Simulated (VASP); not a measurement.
A run of VASP 6.6.1 is set up as follows.

INCAR

```
SYSTEM = Cr
ALGO = Normal
EDIFF = 1E-6
ENCUT = 520
GGA = PE
ISIF = 2
ISMEAR = -1
LASPH = .True.
LCHARG = .True.
LELF = .True.
LREAL = .False.
LVHAR = .True.
LWAVE = .False.
NBANDS = 12
NELM = 60
PREC = Accurate
SIGMA = 0.08
```

Contents of KPOINTS:

```
k-points
0
Gamma
  21 21 21
  0 0 0
```

File POSCAR:

```
Cr
1.0
   -1.2940119024      1.2940119024      1.2940119024
    1.2940119024     -1.2940119024      1.2940119024
    1.2940119024      1.2940119024     -1.2940119024
Cr
1
Direct
    0.0000000000      0.0000000000      0.0000000000
```

Potentials or basis: VASP PAW PBE potentials, release 64 (Cr_pv).

Run with:

```sh
$ cat potpaw_PBE.64/Cr_pv/POTCAR > POTCAR
$ mpirun -np 1 vasp_std > vasp.out
```

What does it give for the band gap on the k mesh?

Zero (band 6 reaches 19.17 eV, above the bottom of band 7 at 14.26 eV).

What does it give for the pressure?

134.7 GPa.

Caveat: the run has no spin polarisation. Spin polarisation is off, so any magnetic state and its effect on volume and gap are missing.

Time and hardware: the PBE single point behind this needed 26 s of wall time on one MPI rank of Intel Xeon Platinum 8259CL (Skylake/Cascade Lake). The host was shared with other jobs, which can slow a run.
